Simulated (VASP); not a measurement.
# Cs2CoAgF6 (Fm-3m) in VASP: single point with PBE+U

Aim: the single point of Cs2CoAgF6 with PBE+U.

Program: VASP 6.6.1. These are calculated values, not measurements. Logs are shortened: lines on timing, memory, paths and dates and some standing lists are left out, and cuts for length are marked.

### 1 The cell of the first run

The structure is cubic, space group Fm-3m (No. 225). The conventional cell has a = 8.946 Å, b = 8.946 Å, c = 8.946 Å, α = 90.00°, β = 90.00°, γ = 90.00°. Within 4.2 Å of Cs (site symmetry -43m) lie 12 F at 3.17 Å and 4 Co at 3.87 Å and 4 Ag at 3.87 Å. Within 2.6 Å of Co (site symmetry m-3m) lie 6 F at 1.97 Å. Within 3.3 Å of Ag (site symmetry m-3m) lie 6 F at 2.50 Å. F (site symmetry 4mm) has 1 Co at 1.97 Å and 1 Ag at 2.50 Å within 2.6 Å.

### 2 Single point, PBE+U

Contents of INCAR:

```
  PREC = Accurate
  ENCUT = 600
  EDIFF = 1E-6
  ISMEAR = 0
  SIGMA = 0.05
  LREAL = F
  LASPH = T
  NELM = 200
  ALGO = Normal
  ISIF = 2
  LWAVE = F
  LCHARG = F
  LMAXMIX = 4
  LDAU = T
  LDAUTYPE = 2
  LDAUL = -1 2 -1 -1
  LDAUU = 0 3.32 0 0
  LDAUJ = 0 0 0 0
  LDAUPRINT = 1
  GGA = PE
  NELECT = 79.75
  NBANDS = 51
  GGA_COMPAT = F
```

Contents of KPOINTS:

```
regular mesh
0
Gamma
  6 6 6
```

Contents of POSCAR:

```
Cs2CoAgF6
1.0
    0.0000000000      4.4729692616      4.4729692616
    4.4729692616      0.0000000000      4.4729692616
    4.4729692616      4.4729692616      0.0000000000
Cs Co Ag F
2 1 1 6
Direct
    0.2500000000      0.2500000000      0.2500000000
    0.7500000000      0.7500000000      0.7500000000
    0.0000000000      0.0000000000      0.0000000000
    0.5000000000      0.5000000000      0.5000000000
    0.2204180000      0.2204180000      0.7795820000
    0.2204180000      0.7795820000      0.7795820000
    0.7795820000      0.7795820000      0.2204180000
    0.2204180000      0.7795820000      0.2204180000
    0.7795820000      0.2204180000      0.7795820000
    0.7795820000      0.2204180000      0.2204180000
```

Potentials or basis: VASP PAW PBE potentials, release 64 (Cs_sv, Co, Ag, F).

The run is started by

```console
cat potpaw_PBE.64/Cs_sv/POTCAR potpaw_PBE.64/Co/POTCAR potpaw_PBE.64/Ag/POTCAR potpaw_PBE.64/F/POTCAR > POTCAR
mpirun -np 1 vasp_std > vasp.out
```

OUTCAR:

```text
PREC = Accurate
   ENCUT = 600
   EDIFF = 1E-6
   ISMEAR = 0
   LREAL = F
   LASPH = T
   NELM = 200
   ISIF = 2
   GGA = PE
   NELECT = 79.75

 ion  position               nearest neighbor table
   1  0.250  0.250  0.250-
   2  0.750  0.750  0.750-
   3  0.000  0.000  0.000-   5 1.97   6 1.97   7 1.97   8 1.97   9 1.97  10 1.97
   4  0.500  0.500  0.500-   5 2.50   6 2.50   7 2.50   8 2.50   9 2.50  10 2.50
   5  0.220  0.220  0.780-   3 1.97   4 2.50
   6  0.220  0.780  0.780-   3 1.97   4 2.50
   7  0.780  0.780  0.220-   3 1.97   4 2.50
   8  0.220  0.780  0.220-   3 1.97   4 2.50
   9  0.780  0.220  0.780-   3 1.97   4 2.50
  10  0.780  0.220  0.220-   3 1.97   4 2.50

  LATTYP: Found a face centered cubic cell.
 ALAT       =     8.9459385232

  Lattice vectors:

 A1 = (   0.0000000000,   4.4729692616,   4.4729692616)
 A2 = (   4.4729692616,   0.0000000000,   4.4729692616)
 A3 = (   4.4729692616,   4.4729692616,   0.0000000000)

Analysis of symmetry for initial positions (statically):
=====================================================================
 Subroutine PRICEL returns:
 Original cell was already a primitive cell.

 Routine SETGRP: Setting up the symmetry group for a
 face centered cubic supercell.

 Subroutine GETGRP returns: Found 48 space group operations
 (whereof 48 operations were pure point group operations)
 out of a pool of 48 trial point group operations.

The static configuration has the point symmetry O_h .

Analysis of symmetry for dynamics (positions and initial velocities):
=====================================================================
 Subroutine PRICEL returns:
 Original cell was already a primitive cell.

 Routine SETGRP: Setting up the symmetry group for a
 face centered cubic supercell.

 Subroutine GETGRP returns: Found 48 space group operations
 (whereof 48 operations were pure point group operations)
 out of a pool of 48 trial point group operations.

The dynamic configuration has the point symmetry O_h .

 Subroutine INISYM returns: Found 48 space group operations
 (whereof 48 operations are pure point group operations),
 and found     1 'primitive' translations

----------------------------------------------------------------------------------------

                                     Primitive cell

  volume of cell :     178.9855

  direct lattice vectors                    reciprocal lattice vectors
     0.000000000  4.472969262  4.472969262    -0.111782570  0.111782570  0.111782570
     4.472969262  0.000000000  4.472969262     0.111782570 -0.111782570  0.111782570
     4.472969262  4.472969262  0.000000000     0.111782570  0.111782570 -0.111782570

  length of vectors
     6.325733794  6.325733794  6.325733794     0.193613091  0.193613091  0.193613091

  position of ions in fractional coordinates (direct lattice)
     0.250000000  0.250000000  0.250000000
     0.750000000  0.750000000  0.750000000
     0.000000000  0.000000000  0.000000000
     0.500000000  0.500000000  0.500000000
     0.220418000  0.220418000  0.779582000
     0.220418000  0.779582000  0.779582000
     0.779582000  0.779582000  0.220418000
     0.220418000  0.779582000  0.220418000
     0.779582000  0.220418000  0.779582000
     0.779582000  0.220418000  0.220418000

  ion indices of the primitive-cell ions
   primitive index   ion index
                 1           1
                 2           2
                 3           3
                 4           4
                 5           5
[... 62 lines left out ...]
   ISPIN  =      1    spin polarized calculation?
   LNONCOLLINEAR =      F non collinear calculations
   LSORBIT =      F    spin-orbit coupling
   LASPH  =      T    aspherical Exc in radial PAW
   ENCUT  =  600.0 eV  44.10 Ry    6.64 a.u.  12.63 12.63 12.63*2*pi/ulx,y,z
   NELM   =    200;   NELMIN=  2; NELMDL= -5     # of ELM steps
   EDIFF  = 0.1E-05   stopping-criterion for ELM
   LREAL  =      F    real-space projection
   EDIFFG = 0.1E-04   stopping-criterion for IOM
   NSW    =      0    number of steps for IOM
   IBRION =     -1    ionic relax: 0-MD 1-quasi-New 2-CG
   NFREE  =      0    steps in history (QN), initial steepest desc. (CG)
   ISIF   =      2    stress and relaxation
   ISYM   =      2    0-nonsym 1-usesym 2-fastsym
   POTIM  = 0.5000    time-step for ionic-motion
   TEBEG  =    0.0;   TEEND  =   0.0 temperature during run
   PSTRESS=    0.0 pullay stress
   NELECT =      79.7500    total number of electrons
   NUPDOWN=      -1.0000    fix difference up-down
   EMIN   =  10.00;   EMAX   =-10.00  energy-range for DOS
   EFERMI =   0.00;   METHOD = LEGACY
   ISMEAR =     0;   SIGMA  =   0.05  broadening in eV -4-tet -1-fermi 0-gaus
   EFERMI_NEDOS =   21; number of points for ismear=-14 and -15
   IALGO  =     38    algorithm
   IMIX   =      4    mixing-type and parameters
     AMIX     =   0.40;   BMIX     =  1.00
     AMIX_MAG =   1.60;   BMIX_MAG =  1.00
  volume/ion in A,a.u.               =      17.90       120.79
  Fermi-wavevector in a.u.,A,eV,Ry     =   1.250391  2.362896 21.272403  1.563477
  Thomas-Fermi vector in A             =   2.384387
   LORBIT       =      0    0 simple, 1 ext, 2 COOP (PROOUT), +10 PAW based schemes
 LDA+U is selected, type is set to LDAUTYPE =  2
   angular momentum for each species LDAUL =    -1    2   -1   -1
   U (eV)           for each species LDAUU =   0.0  3.3  0.0  0.0
   J (eV)           for each species LDAUJ =   0.0  0.0  0.0  0.0
   GGA     = PE    functional components
   LHFCALC =     F    Hartree Fock is set to
   AEXX    =    0.0000 exact exchange contribution
   IVDW    =     0    specifies the selected vdW correction
   LEPSILON=     F    determine dielectric tensor
   LRPA    =     F    only Hartree local field effects (RPA)
 non-spin polarized calculation
 Gauss-broadening in eV      SIGMA  =   0.05
  energy-cutoff  :      600.00
  volume of cell :      178.99
 maximum number of plane-waves:      6002
 NGX is ok and might be reduce to    54
   NGX = 25   NGY = 25   NGZ = 25

atom =   3  type =  2  l = 2

 onsite density matrix

spin component  1

  0.9741  0.0000  0.0000 -0.0000  0.0000
  0.0000  0.9741 -0.0000 -0.0000 -0.0000
  0.0000 -0.0000  0.3008  0.0000 -0.0000
 -0.0000 -0.0000  0.0000  0.9741  0.0000
  0.0000 -0.0000 -0.0000  0.0000  0.3008

spin component  2

  0.9741  0.0000  0.0000 -0.0000  0.0000
  0.0000  0.9741 -0.0000 -0.0000 -0.0000
  0.0000 -0.0000  0.3008  0.0000 -0.0000
 -0.0000 -0.0000  0.0000  0.9741  0.0000
  0.0000 -0.0000 -0.0000  0.0000  0.3008

 occupancies and eigenvectors

  o =  0.3008  v =  0.0000 -0.0000  0.0654  0.0000  0.9979  0.0000  0.0000  0.0000  0.0000  0.0000      0.0000  0.0000  0.0000  0.0000  0.0000  0.0000  0.0000  0.0000  0.0000  0.0000
  o =  0.3008  v =  0.0000  0.0000  0.0000  0.0000  0.0000  0.0000 -0.0000  0.0654  0.0000  0.9979      0.0000  0.0000  0.0000  0.0000  0.0000  0.0000  0.0000  0.0000  0.0000  0.0000
  o =  0.3008  v =  0.0000  0.0000 -0.9979  0.0000  0.0654  0.0000  0.0000  0.0000  0.0000  0.0000      0.0000  0.0000  0.0000  0.0000  0.0000  0.0000  0.0000  0.0000  0.0000  0.0000
  o =  0.3008  v =  0.0000  0.0000  0.0000  0.0000  0.0000  0.0000  0.0000 -0.9979  0.0000  0.0654      0.0000  0.0000  0.0000  0.0000  0.0000  0.0000  0.0000  0.0000  0.0000  0.0000
  o =  0.9741  v =  0.0000  0.0000  0.0000  0.0000  0.0000  1.0000  0.0000  0.0000  0.0000  0.0000      0.0000  0.0000  0.0000  0.0000  0.0000  0.0000  0.0000  0.0000  0.0000  0.0000
  o =  0.9741  v =  1.0000  0.0000  0.0000  0.0000  0.0000  0.0000  0.0000  0.0000  0.0000  0.0000      0.0000  0.0000  0.0000  0.0000  0.0000  0.0000  0.0000  0.0000  0.0000  0.0000
  o =  0.9741  v =  0.0000  0.0000  0.0000  0.0000  0.0000  0.0000 -0.0769 -0.0000 -0.9970  0.0000      0.0000  0.0000  0.0000  0.0000  0.0000  0.0000  0.0000  0.0000  0.0000  0.0000
  o =  0.9741  v =  0.0000 -0.0769 -0.0000 -0.9970  0.0000  0.0000  0.0000  0.0000  0.0000  0.0000      0.0000  0.0000  0.0000  0.0000  0.0000  0.0000  0.0000  0.0000  0.0000  0.0000
  o =  0.9741  v =  0.0000 -0.9970 -0.0000  0.0769 -0.0000  0.0000  0.0000  0.0000  0.0000  0.0000      0.0000  0.0000  0.0000  0.0000  0.0000  0.0000  0.0000  0.0000  0.0000  0.0000
  o =  0.9741  v =  0.0000  0.0000  0.0000  0.0000  0.0000  0.0000 -0.9970 -0.0000  0.0769 -0.0000      0.0000  0.0000  0.0000  0.0000  0.0000  0.0000  0.0000  0.0000  0.0000  0.0000

 number of electron      79.7500002 magnetization

 Free energy of the ion-electron system (eV)
  ---------------------------------------------------
  ext. energy  EPLUGINS =         0.00000000
  ---------------------------------------------------
  free energy    TOTEN  =       -41.25903939 eV

  energy without entropy =      -41.25263094  energy(sigma->0) =      -41.25583517

 E-fermi :  -0.7267     XC(G=0):  -9.3252

 val. band max:       -0.7373155433   @ k =   0.0000   0.0000   0.0000
 cond. band min:      -0.7087006876   @ k =  -0.3333   0.1667   0.0000
 fundamental gap:      0.0286148556
 Fermi energy:        -0.7267007698

 k-point     1 :       0.0000    0.0000    0.0000
  band No.  band energies     occupation
      1     -21.2805      2.00000
      2     -20.8719      2.00000
      3     -20.8719      2.00000
      4     -20.8719      2.00000
      5     -20.7916      2.00000
      6     -20.7916      2.00000
[... 853 lines left out ...]
     50       9.9650      0.00000
     51      10.1458      0.00000

------------------------ aborting loop because EDIFF is reached ----------------------------------------

  FORCE on cell =-STRESS in cart. coord.  units (eV):
  Direction    XX          YY          ZZ          XY          YZ          ZX
  --------------------------------------------------------------------------------------
  -------------------------------------------------------------------------------------
  Total       -6.2744577     -6.2744577     -6.2744577     -0.0000000      0.0000000      0.0000000
  in kB      -56.1654241    -56.1654241    -56.1654241     -0.0000000      0.0000000      0.0000000
  external PRESSURE =     -56.1654241 kB  Pullay stress =       0.0000000 kB

 VOLUME and BASIS-vectors are now :
 -----------------------------------------------------------------------------
  energy-cutoff  :      600.00
  volume of cell :      178.99
      direct lattice vectors                 reciprocal lattice vectors
     0.000000000  4.472969262  4.472969262    -0.111782570  0.111782570  0.111782570
     4.472969262  0.000000000  4.472969262     0.111782570 -0.111782570  0.111782570
     4.472969262  4.472969262  0.000000000     0.111782570  0.111782570 -0.111782570

 POSITION                                       TOTAL-FORCE (eV/Angst)
 -----------------------------------------------------------------------------------
      2.23648      2.23648      2.23648        -0.000000     -0.000000     -0.000000
      6.70945      6.70945      6.70945         0.000000      0.000000      0.000000
      0.00000      0.00000      0.00000         0.000000      0.000000     -0.000000
      4.47297      4.47297      4.47297         0.000000      0.000000     -0.000000
      4.47297      4.47297      1.97185         0.000000      0.000000     -0.671946
      6.97409      4.47297      4.47297         0.671946      0.000000     -0.000000
      4.47297      4.47297      6.97409         0.000000      0.000000      0.671946
      4.47297      1.97185      4.47297         0.000000     -0.671946     -0.000000
      4.47297      6.97409      4.47297         0.000000      0.671946     -0.000000
      1.97185      4.47297      4.47297        -0.671946      0.000000     -0.000000
 -----------------------------------------------------------------------------------
    total drift:                               -0.000000     -0.000000     -0.000000

  FREE ENERGIE OF THE ION-ELECTRON SYSTEM (eV)
  ---------------------------------------------------
  free  energy   TOTEN  =       -41.2590393911 eV

  energy  without entropy=      -41.2526309447  energy(sigma->0) =      -41.25583517
```

Run time: 6.5 min. Hardware: 1 thread of Intel Xeon 8259CL, shared host; peak memory 0.51 GiB.

Results:

```yaml
Free_energy: -41.2590 eV
Largest_force: 0.672 eV/Å
```

Forces in eV/Å, atoms in the order of the input:
```
Cs   0.000  0.000  0.000
Cs   0.000  0.000  0.000
Co   0.000  0.000  0.000
Ag   0.000  0.000  0.000
F    0.000  0.000 -0.672
F    0.672  0.000  0.000
F    0.000  0.000  0.672
F    0.000 -0.672  0.000
F    0.000  0.672  0.000
F   -0.672  0.000  0.000
```

Levels at points of the mesh, in eV from the Fermi level:
```
           k point  band 37  band 38  band 39  band 40  band 41  band 42  band 43  band 44
(0.00, 0.00, 0.00)    -0.48    -0.01    -0.01    -0.01     2.80     2.80     4.23     7.89
(0.50, 0.00, 0.00)    -0.20    -0.20     0.02     0.02     2.50     2.50     5.16     8.00
(0.50, 0.50, 0.00)    -0.40    -0.22    -0.22    -0.20     2.08     2.81     5.68     7.98
```

Eigenvalues of the final occupation matrices:
```tsv
site	spin	trace	eigenvalues
site 3 d	1	3.52	0.30 0.30 0.97 0.97 0.97
site 3 d	2	3.52	0.30 0.30 0.97 0.97 0.97
```

Caveat: the cell carries a net charge on a neutralising background, which shifts energy and pressure; the cell is charged against a uniform background, so pressure and absolute levels hang on convention; spin-orbit coupling is left out, which moves the levels of the heavy elements; the run has no spin polarisation; U without spin polarisation on a metal has little footing.
